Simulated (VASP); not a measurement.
# SnO2 in VASP: notebook, part 2 of 3

VASP 6.6.1. Earlier steps stand in the parts before.

## Step 3: Single point, PBE+D3(BJ)

This run uses another cell than the first one.

Input file INCAR:

```
PREC = Accurate
ENCUT = 520
EDIFF = 1E-6
ISMEAR = 0
SIGMA = 0.02
LREAL = False
LASPH = True
NELM = 120
ALGO = Normal
ISIF = 2
LWAVE = False
LCHARG = False
LDIPOL = True
IDIPOL = 3
DIPOL = 0.5 0.5 0.500
GGA = PE
IVDW = 12
NBANDS = 20
GGA_COMPAT = False
NELMDL = -8
```

Input file KPOINTS:

```
regular mesh
0
Gamma
  9 9 1
```

Input file POSCAR:

```
SnO2
1.0
    3.3870000000      0.0000000000      0.0000000000
   -1.6935000000      2.9332280426      0.0000000000
    0.0000000000      0.0000000000     32.0000000000
Sn O
1 2
Direct
    0.0000000000      0.0000000000      0.5000000000
    0.3333333333      0.6666666667      0.5339375000
    0.6666666667      0.3333333333      0.4660625000
```

Potentials or basis: VASP PAW PBE potentials, release 64 (Sn_d, O).

On the command line:

```sh
$ cat potpaw_PBE.64/Sn_d/POTCAR potpaw_PBE.64/O/POTCAR > POTCAR
$ mpirun -np 1 vasp_std > vasp.out
```

OUTCAR:

```text
PREC = Accurate
   ENCUT = 520
   EDIFF = 1E-6
   ISMEAR = 0
   LREAL = False
   LASPH = True
   NELM = 120
   ISIF = 2
   GGA = PE
   IVDW = 12
   NELMDL = -8
 IVDW          = 12

 ion  position               nearest neighbor table
   1  0.000  0.000  0.500-   2 2.24   3 2.24   2 2.24   3 2.24   3 2.24   2 2.24
   2  0.333  0.667  0.534-   1 2.24   1 2.24   1 2.24
   3  0.667  0.333  0.466-   1 2.24   1 2.24   1 2.24

  LATTYP: Found a hexagonal cell.
 ALAT       =     3.3870000000
 C/A-ratio  =     9.4478889873

  Lattice vectors:

 A1 = (   3.3870000000,   0.0000000000,   0.0000000000)
 A2 = (  -1.6935000000,   2.9332280426,   0.0000000000)
 A3 = (   0.0000000000,   0.0000000000,  32.0000000000)

Analysis of symmetry for initial positions (statically):
=====================================================================
 Subroutine PRICEL returns:
 Original cell was already a primitive cell.

 Routine SETGRP: Setting up the symmetry group for a
 hexagonal supercell.

 Subroutine GETGRP returns: Found 12 space group operations
 (whereof 12 operations were pure point group operations)
 out of a pool of 24 trial point group operations.

The static configuration has the point symmetry D_3d.

Analysis of symmetry for dynamics (positions and initial velocities):
=====================================================================
 Subroutine PRICEL returns:
 Original cell was already a primitive cell.

 Routine SETGRP: Setting up the symmetry group for a
 hexagonal supercell.

 Subroutine GETGRP returns: Found 12 space group operations
 (whereof 12 operations were pure point group operations)
 out of a pool of 24 trial point group operations.

The dynamic configuration has the point symmetry D_3d.

 Subroutine INISYM returns: Found 12 space group operations
 (whereof 12 operations are pure point group operations),
 and found     1 'primitive' translations

----------------------------------------------------------------------------------------

[... 105 lines left out ...]
   LORBIT       =      0    0 simple, 1 ext, 2 COOP (PROOUT), +10 PAW based schemes
   GGA     = PE    functional components
   LHFCALC =     F    Hartree Fock is set to
   AEXX    =    0.0000 exact exchange contribution
   IVDW    =    12    specifies the selected vdW correction
   LEPSILON=     F    determine dielectric tensor
   LRPA    =     F    only Hartree local field effects (RPA)
 non-spin polarized calculation
 Gauss-broadening in eV      SIGMA  =   0.02
  energy-cutoff  :      520.00
  volume of cell :      317.91
 maximum number of plane-waves:      8603
 NGX is ok and might be reduce to    28
   NGX = 13   NGY = 13   NGZ =119

 number of electron      26.0000004 magnetization

 dipolmoment           0.000000      0.000000     -0.000000 electrons x Angstroem

 Free energy of the ion-electron system (eV)
  ---------------------------------------------------
  ext. energy  EPLUGINS =         0.00000000
  ---------------------------------------------------
  free energy    TOTEN  =       -17.79381164 eV

  energy without entropy =      -17.79381164  energy(sigma->0) =      -17.79381164

 E-fermi :  -6.5514     XC(G=0):  -1.7308

 val. band max:       -6.7348571960   @ k =   0.2222   0.2222   0.0000
 cond. band min:      -4.9722943518   @ k =   0.0000   0.0000   0.0000
 fundamental gap:      1.7625628442
 Fermi energy:        -6.5513728351

 k-point     1 :       0.0000    0.0000    0.0000
  band No.  band energies     occupation
      1     -26.7380      2.00000
      2     -26.6249      2.00000
      3     -26.6249      2.00000
      4     -26.5596      2.00000
      5     -26.5596      2.00000
      6     -23.7529      2.00000
[... 265 lines left out ...]
     19       5.5325      0.00000
     20       5.5325      0.00000

------------------------ aborting loop because EDIFF is reached ----------------------------------------

 vacuum level on the upper side and lower side of the slab       (xc-potential included)        -0.008        -0.008

 Edisp (eV)   -0.31250

 E8    (eV) :    -0.1316

  FORCE on cell =-STRESS in cart. coord.  units (eV):
  Direction    XX          YY          ZZ          XY          YZ          ZX
  --------------------------------------------------------------------------------------
  -------------------------------------------------------------------------------------
  Total      -5.88510    -5.88510    -3.16491    -0.00000    -0.00000     0.00000
  in kB     -29.65878   -29.65878   -15.95001    -0.00000    -0.00000     0.00000
  external pressure =      -25.09 kB  Pullay stress =        0.00 kB

 VOLUME and BASIS-vectors are now :
 -----------------------------------------------------------------------------
  energy-cutoff  :      520.00
  volume of cell :      317.91
      direct lattice vectors                 reciprocal lattice vectors
     3.387000000  0.000000000  0.000000000     0.295246531  0.170460664  0.000000000
    -1.693500000  2.933228043  0.000000000     0.000000000  0.340921328  0.000000000
     0.000000000  0.000000000 32.000000000     0.000000000  0.000000000  0.031250000

 POSITION                                       TOTAL-FORCE (eV/Angst)
 -----------------------------------------------------------------------------------
      0.00000      0.00000     16.00000        -0.000000      0.000000      0.000000
     -0.00000      1.95549     17.08600        -0.000000     -0.000000     -1.431534
      1.69350      0.97774     14.91400         0.000000      0.000000      1.431534
 -----------------------------------------------------------------------------------
    total drift:                                0.000000     -0.000000      0.000000

  FREE ENERGIE OF THE ION-ELECTRON SYSTEM (eV)
  ---------------------------------------------------
  free  energy   TOTEN  =       -18.1063122829 eV

  energy  without entropy=      -18.1063122829  energy(sigma->0) =      -18.10631228

 vacuum level on the upper side and lower side of the slab         1.607         1.607
```

stdout:

```text
POSCAR found type information on POSCAR SnO
 POSCAR found :  2 types and       3 ions
 scaLAPACK will be used
 LDA part: xc-table for (Slater+PW92), standard interpolation
 POSCAR, INCAR and KPOINTS ok, starting setup
 FFT: planning ... GRIDC
 FFT: planning ... GRID_SOFT
 FFT: planning ... GRID
 WAVECAR not read
 entering main loop
```

Wall time 2.1 min (1 thread of Intel Xeon 8481C, shared host); peak memory 0.49 GiB.

Results:

| Property | Result |
| --- | --- |
| Free energy | -18.1063 eV |
| Largest force | 1.432 eV/Å |
| Band gap on the k mesh | 1.76 eV (least direct gap 2.08 eV) |
| Dispersion energy per atom | -0.104 eV |

Forces on the atoms (eV/Å):
```
Sn   0.000  0.000  0.000
O    0.000  0.000 -1.432
O    0.000  0.000  1.432
```

Caveat: spin-orbit coupling is left out, which moves the levels of the heavy elements.

## Step 4: Single point, PBE+D3(BJ)

This run uses another cell than the first one.

Input file INCAR:

```
PREC = Accurate
ENCUT = 520
EDIFF = 1E-6
ISMEAR = 0
SIGMA = 0.02
LREAL = F
LASPH = T
NELM = 120
ALGO = Normal
ISIF = 2
LWAVE = F
LCHARG = F
LDIPOL = T
IDIPOL = 3
DIPOL = 0.5 0.5 0.500
GGA = PE
IVDW = 12
NBANDS = 20
GGA_COMPAT = F
NELMDL = -8
```

Input file KPOINTS:

```
Automatic mesh
0
Gamma
  9 9 1
```

Input file POSCAR:

```
SnO2
1.0
    3.1290000000      0.0000000000      0.0000000000
   -1.5645000000      2.7097934884      0.0000000000
    0.0000000000      0.0000000000     32.0000000000
Sn O
1 2
Direct
    0.0000000000      0.0000000000      0.5000000000
    0.3333333333      0.6666666667      0.5295312500
    0.6666666667      0.3333333333      0.4704687500
```

On the command line:

```sh
$ cat potpaw_PBE.64/Sn_d/POTCAR potpaw_PBE.64/O/POTCAR > POTCAR
$ mpirun -np 1 vasp_std > vasp.out
```

Run time: 94 s. Hardware: 1 thread of Intel Xeon 8481C, shared host; peak memory 0.4 GiB.

The run converged. Its results:

| Quantity | Value |
| --- | --- |
| Free energy | -18.2464 eV |
| Largest force | 1.833 eV/Å |
| Band gap on the k mesh | 3.35 eV (least direct gap 4.10 eV) |
| Dispersion energy per atom | -0.125 eV |

Forces on the atoms (eV/Å):
```
Sn   0.000  0.000  0.000
O    0.000  0.000  1.833
O    0.000  0.000 -1.833
```

Levels at points of the mesh, in eV from the valence-band top:
```
           k point  band 10  band 11  band 12  band 13  band 14  band 15  band 16  band 17
(0.00, 0.00, 0.00)    -1.35    -0.83    -0.75    -0.75     3.35     6.38     8.01     8.02
```

Caveat: spin-orbit coupling is left out, which moves the levels of the heavy elements.

## Step 5: Single point, PBE+D3(BJ)

This run uses another cell than the first one.

Input file INCAR:

```
  ALGO = Normal
  DIPOL = 0.5 0.5 0.500
  EDIFF = 1E-6
  ENCUT = 520
  GGA = PE
  GGA_COMPAT = False
  IDIPOL = 3
  ISIF = 2
  ISMEAR = 0
  IVDW = 12
  LASPH = True
  LCHARG = False
  LDIPOL = True
  LREAL = False
  LWAVE = False
  NBANDS = 20
  NELM = 120
  NELMDL = -8
  PREC = Accurate
  SIGMA = 0.02
```

Input file KPOINTS:

```
k-points
0
Gamma
  9 9 1
```

Input file POSCAR:

```
SnO2
1.0
    3.3870000000      0.0000000000      0.0000000000
   -1.6935000000      2.9332280426      0.0000000000
    0.0000000000      0.0000000000     32.0000000000
Sn O
1 2
Direct
    0.0000000000      0.0000000000      0.5000000000
    0.3333333333      0.6666666667      0.5350312500
    0.6666666667      0.3333333333      0.4649687500
```

Potentials or basis: VASP PAW PBE potentials, release 64 (Sn_d, O).

On the command line:

```sh
$ cat potpaw_PBE.64/Sn_d/POTCAR potpaw_PBE.64/O/POTCAR > POTCAR
$ mpirun -np 1 vasp_std > vasp.out
```

OUTCAR:

```text
EDIFF = 1E-6
   ENCUT = 520
   GGA = PE
   ISIF = 2
   ISMEAR = 0
   IVDW = 12
   LASPH = True
   LREAL = False
   NELM = 120
   NELMDL = -8
   PREC = Accurate
 IVDW          = 12

 ion  position               nearest neighbor table
   1  0.000  0.000  0.500-   2 2.25   3 2.25   2 2.25   3 2.25   3 2.25   2 2.25
   2  0.333  0.667  0.535-   1 2.25   1 2.25   1 2.25
   3  0.667  0.333  0.465-   1 2.25   1 2.25   1 2.25

  LATTYP: Found a hexagonal cell.
 ALAT       =     3.3870000000
 C/A-ratio  =     9.4478889873

  Lattice vectors:

 A1 = (   3.3870000000,   0.0000000000,   0.0000000000)
 A2 = (  -1.6935000000,   2.9332280426,   0.0000000000)
 A3 = (   0.0000000000,   0.0000000000,  32.0000000000)

Analysis of symmetry for initial positions (statically):
=====================================================================
 Subroutine PRICEL returns:
 Original cell was already a primitive cell.

 Routine SETGRP: Setting up the symmetry group for a
 hexagonal supercell.

 Subroutine GETGRP returns: Found 12 space group operations
 (whereof 12 operations were pure point group operations)
 out of a pool of 24 trial point group operations.

The static configuration has the point symmetry D_3d.

Analysis of symmetry for dynamics (positions and initial velocities):
=====================================================================
 Subroutine PRICEL returns:
 Original cell was already a primitive cell.

 Routine SETGRP: Setting up the symmetry group for a
 hexagonal supercell.

 Subroutine GETGRP returns: Found 12 space group operations
 (whereof 12 operations were pure point group operations)
 out of a pool of 24 trial point group operations.

The dynamic configuration has the point symmetry D_3d.

 Subroutine INISYM returns: Found 12 space group operations
 (whereof 12 operations are pure point group operations),
 and found     1 'primitive' translations

[... 107 lines left out ...]
   LORBIT       =      0    0 simple, 1 ext, 2 COOP (PROOUT), +10 PAW based schemes
   GGA     = PE    functional components
   LHFCALC =     F    Hartree Fock is set to
   AEXX    =    0.0000 exact exchange contribution
   IVDW    =    12    specifies the selected vdW correction
   LEPSILON=     F    determine dielectric tensor
   LRPA    =     F    only Hartree local field effects (RPA)
 non-spin polarized calculation
 Gauss-broadening in eV      SIGMA  =   0.02
  energy-cutoff  :      520.00
  volume of cell :      317.91
 maximum number of plane-waves:      8603
 NGX is ok and might be reduce to    28
   NGX = 13   NGY = 13   NGZ =119

 dipolmoment           0.000000      0.000000      0.000000 electrons x Angstroem

 number of electron      26.0000000 magnetization

 dipolmoment           0.000000      0.000000     -0.000000 electrons x Angstroem

 Free energy of the ion-electron system (eV)
  ---------------------------------------------------
  ext. energy  EPLUGINS =         0.00000000
  ---------------------------------------------------
  free energy    TOTEN  =       -17.68352213 eV

  energy without entropy =      -17.68352213  energy(sigma->0) =      -17.68352213

 E-fermi :  -6.6821     XC(G=0):  -1.7404

 val. band max:       -6.8293607325   @ k =   0.2222   0.2222   0.0000
 cond. band min:      -5.0611978848   @ k =   0.0000   0.0000   0.0000
 fundamental gap:      1.7681628477
 Fermi energy:        -6.6820943313

 k-point     1 :       0.0000    0.0000    0.0000
  band No.  band energies     occupation
      1     -26.8138      2.00000
      2     -26.7214      2.00000
      3     -26.7214      2.00000
      4     -26.6569      2.00000
      5     -26.6569      2.00000
      6     -23.7259      2.00000
[... 265 lines left out ...]
     19       5.5500      0.00000
     20       5.5500      0.00000

------------------------ aborting loop because EDIFF is reached ----------------------------------------

 vacuum level on the upper side and lower side of the slab       (xc-potential included)        -0.007        -0.007

 Edisp (eV)   -0.31129

 E8    (eV) :    -0.1311

  FORCE on cell =-STRESS in cart. coord.  units (eV):
  Direction    XX          YY          ZZ          XY          YZ          ZX
  --------------------------------------------------------------------------------------
  -------------------------------------------------------------------------------------
  Total      -6.12890    -6.12890    -3.97919     0.00000     0.00000     0.00000
  in kB     -30.88746   -30.88746   -20.05369     0.00000     0.00000     0.00000
  external pressure =      -27.28 kB  Pullay stress =        0.00 kB

 VOLUME and BASIS-vectors are now :
 -----------------------------------------------------------------------------
  energy-cutoff  :      520.00
  volume of cell :      317.91
      direct lattice vectors                 reciprocal lattice vectors
     3.387000000  0.000000000  0.000000000     0.295246531  0.170460664  0.000000000
    -1.693500000  2.933228043  0.000000000     0.000000000  0.340921328  0.000000000
     0.000000000  0.000000000 32.000000000     0.000000000  0.000000000  0.031250000

 POSITION                                       TOTAL-FORCE (eV/Angst)
 -----------------------------------------------------------------------------------
      0.00000      0.00000     16.00000        -0.000000      0.000000     -0.000000
     -0.00000      1.95549     17.12100        -0.000000      0.000000     -1.751280
      1.69350      0.97774     14.87900         0.000000      0.000000      1.751280
 -----------------------------------------------------------------------------------
    total drift:                                0.000000      0.000000      0.000000

  FREE ENERGIE OF THE ION-ELECTRON SYSTEM (eV)
  ---------------------------------------------------
  free  energy   TOTEN  =       -17.9948139818 eV

  energy  without entropy=      -17.9948139818  energy(sigma->0) =      -17.99481398

 vacuum level on the upper side and lower side of the slab         1.620         1.620
```

OSZICAR:

```text
N       E                     dE             d eps       ncg     rms          rms(c)
DAV:   1     0.221410515335E+03    0.22141E+03   -0.11095E+04   576   0.100E+03
DAV:   2     0.180668573834E+02   -0.20334E+03   -0.19446E+03   640   0.243E+02
DAV:   3    -0.193566167788E+02   -0.37423E+02   -0.37278E+02   628   0.119E+02
[... 14 lines left out ...]
DAV:  18    -0.176834972190E+02   -0.15203E-04   -0.32101E-07   516   0.374E-03    0.693E-04
DAV:  19    -0.176835137708E+02   -0.16552E-04   -0.44061E-07   524   0.265E-03    0.270E-04
DAV:  20    -0.176835201685E+02   -0.63977E-05   -0.14972E-07   528   0.150E-03    0.369E-04
DAV:  21    -0.176835216468E+02   -0.14783E-05   -0.21717E-08   508   0.138E-03    0.114E-04
DAV:  22    -0.176835221336E+02   -0.48684E-06   -0.58542E-09   456   0.555E-04
   1 F= -.17994814E+02 E0= -.17994814E+02  d E =-.237320E-26
```

stdout:

```text
POSCAR found type information on POSCAR SnO
 POSCAR found :  2 types and       3 ions
 scaLAPACK will be used
 LDA part: xc-table for (Slater+PW92), standard interpolation
 POSCAR, INCAR and KPOINTS ok, starting setup
 FFT: planning ... GRIDC
 FFT: planning ... GRID_SOFT
 FFT: planning ... GRID
 WAVECAR not read
 entering main loop
```

Wall time 4.3 min (1 thread of Intel Xeon 8481C, shared host); peak memory 0.47 GiB.

What came out:

```
Free energy                : -17.9948 eV
Largest force              : 1.751 eV/Å
Band gap on the k mesh     : 1.77 eV (least direct gap 2.04 eV)
Dispersion energy per atom : -0.104 eV
```

Forces on the atoms (eV/Å):
```
Sn   0.000  0.000  0.000
O    0.000  0.000 -1.751
O    0.000  0.000  1.751
```

Caveat: spin-orbit coupling is left out, which moves the levels of the heavy elements.

[end of part 2 of 3]
